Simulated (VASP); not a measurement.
A run of VASP 6.6.1:

The input INCAR:

```
SYSTEM = Bi
ALGO     = Normal         ! electronic algorithm
EDIFF    = 1E-8           ! SCF threshold, eV
ENCUT    = 520            ! plane-wave cutoff, eV
GGA      = PE             ! functional
ISIF     = 2              ! what is computed and relaxed
ISMEAR   = -1             ! smearing method
LASPH    = .True.         ! aspherical terms in the spheres
LCHARG   = .False.        ! write CHGCAR
LEFG     = .True.       
LREAL    = .False.        ! projectors in reciprocal space
LWAVE    = .False.        ! write WAVECAR
NBANDS   = 14             ! bands
NELM     = 60             ! most SCF steps
PREC     = Accurate       ! precision mode
SIGMA    = 0.08           ! smearing width, eV
```

The input KPOINTS:

```
k-points
0
Gamma
  13 13 13
  0 0 0
```

File POSCAR:

```
Bi
1.0
   -2.0191776696      2.0191776696      2.0191776696
    2.0191776696     -2.0191776696      2.0191776696
    2.0191776696      2.0191776696     -2.0191776696
Bi
1
Direct
    0.0000000000      0.0000000000      0.0000000000
```

Potentials or basis: VASP PAW PBE potentials, release 64 (Bi_d).

The run is started by

```sh
$ cat potpaw_PBE.64/Bi_d/POTCAR > POTCAR
$ mpirun -np 1 vasp_std > vasp.out
```

Hardware: 1 thread of Intel(R) Xeon(R) 6975P-C (Granite Rapids) (shared host).

Q: Estimate the wall time of this run.

A: Wall time 14 s on 1 thread of Intel(R) Xeon(R) 6975P-C (Granite Rapids), with other jobs on the host, peak memory 0.18 GiB. Counts: scf iterations 12, k points 84.
